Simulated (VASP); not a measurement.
Here is a VASP 6.6.1 calculation.

Contents of INCAR:

```
SYSTEM = Cl
ALGO = Normal ; EDIFF = 1E-7
EDIFFG = -0.005 ; ENCUT = 500
GGA = PE ; GGA_COMPAT = .FALSE.
IBRION = 2 ; ISIF = 3
ISMEAR = -1 ; LASPH = .TRUE.
LCHARG = .FALSE. ; LREAL = .FALSE.
LWAVE = .FALSE. ; NELM = 120
NELMIN = 4 ; NSW = 32
PREC = Accurate ; PSTRESS = 110.0
SIGMA = 0.05
```

The input KPOINTS:

```
k-points
0
G
  16 16 16
  0 0 0
```

POSCAR

```
Cl
1.0
   -1.6335224283      1.6335224283      1.6335224283
    1.6335224283     -1.6335224283      1.6335224283
    1.6335224283      1.6335224283     -1.6335224283
Cl
1
Direct
    0.0000000000      0.0000000000      0.0000000000
```

Potentials or basis: VASP PAW PBE potentials, release 64 (Cl).

The run is started by

```bash
$ cat potpaw_PBE.64/Cl/POTCAR > POTCAR
$ mpirun -np 1 vasp_std > vasp.out
```

Task: What does it give for the band gap on the k mesh?

Result: Zero (an odd number of electrons rules out a gap without spin polarisation).

Task: What does it give for the relaxed volume?

Result: 17.39 Å³/atom.

Task: Predict the relaxed cell.

Result: a = 2.827 Å, b = 2.827 Å, c = 2.827 Å, α = 109.47°, β = 109.47°, γ = 109.47°.

Step by step:
```tsv
step	energy change (eV)	largest force (eV/Å)	pressure (GPa)	volume (Å³)
1	0.0000	0.0000	10.80	17.44
2	0.0037	0.0000	11.06	17.38
3	0.0029	0.0000	11.00	17.39
```

Caveat: the cell is relaxed towards a set pressure, so the run minimises the enthalpy, not the energy; an odd number of electrons without spin polarisation forces a metal; a magnetic or distorted state may lie lower.

The PBE cell relaxation behind this needed 20 s of wall time on one MPI rank of Intel Xeon 8481C. The host was shared with other jobs, which can slow a run.
